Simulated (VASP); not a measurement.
A run of VASP 6.6.1:

Contents of POSCAR:

```
BeTe
1.0
    0.0000000000      2.8023799439      2.8023799439
    2.8023799439      0.0000000000      2.8023799439
    2.8023799439      2.8023799439      0.0000000000
Be Te
1 1
Direct
    0.0000000000      0.0000000000      0.0000000000
    0.2500000000      0.2500000000      0.2500000000
```

File INCAR.step1:

```
ALGO     = Normal         # electronic algorithm
EDIFF    = 1E-5           # SCF threshold, eV
ENCUT    = 520            # plane-wave cutoff, eV
GGA      = PE             # functional
GGA_COMPAT= False        
ISIF     = 2              # what is computed and relaxed
ISMEAR   = 0              # smearing method
LASPH    = True           # aspherical terms in the spheres
LCHARG   = False          # write CHGCAR
LREAL    = False          # projectors in reciprocal space
LWAVE    = True           # write WAVECAR
NBANDS   = 11             # bands
NELM     = 120            # most SCF steps
PREC     = Accurate       # precision mode
SIGMA    = 0.01           # smearing width, eV
```

Contents of INCAR.step2:

```
AEXX     = 1.0            # exact-exchange fraction
AGGAC    = 0.0          
ALDAC    = 0.0          
ALGO     = Normal         # electronic algorithm
EDIFF    = 1E-6           # SCF threshold, eV
ENCUT    = 520            # plane-wave cutoff, eV
GGA      = PE             # functional
GGA_COMPAT= False        
ISIF     = 2              # what is computed and relaxed
ISMEAR   = 0              # smearing method
ISTART   = 1            
LASPH    = True           # aspherical terms in the spheres
LCHARG   = False          # write CHGCAR
LHFCALC  = True           # exact exchange
LREAL    = False          # projectors in reciprocal space
LWAVE    = False          # write WAVECAR
NBANDS   = 11             # bands
NELM     = 120            # most SCF steps
PREC     = Accurate       # precision mode
PRECFOCK = Normal       
SIGMA    = 0.01           # smearing width, eV
```

KPOINTS

```
k-points
0
Gamma
  6 6 6
```

Potentials or basis: VASP PAW PBE potentials, release 64 (Be, Te).

Run with:

```sh
$ cat potpaw_PBE.64/Be/POTCAR potpaw_PBE.64/Te/POTCAR > POTCAR
$ cp INCAR.step1 INCAR
$ mpirun -np 1 vasp_std > vasp.out
$ cp INCAR.step2 INCAR
$ mpirun -np 1 vasp_std > vasp.out
```

Hardware: 1 thread of Oxide Virtual Turin-like Processor (shared host).

Problem. Estimate the wall time of this run.

Solution. Run time: 23 min on 1 thread of Oxide Virtual Turin-like Processor (shared host), peak memory 0.16 GiB. Counts: k points 16.
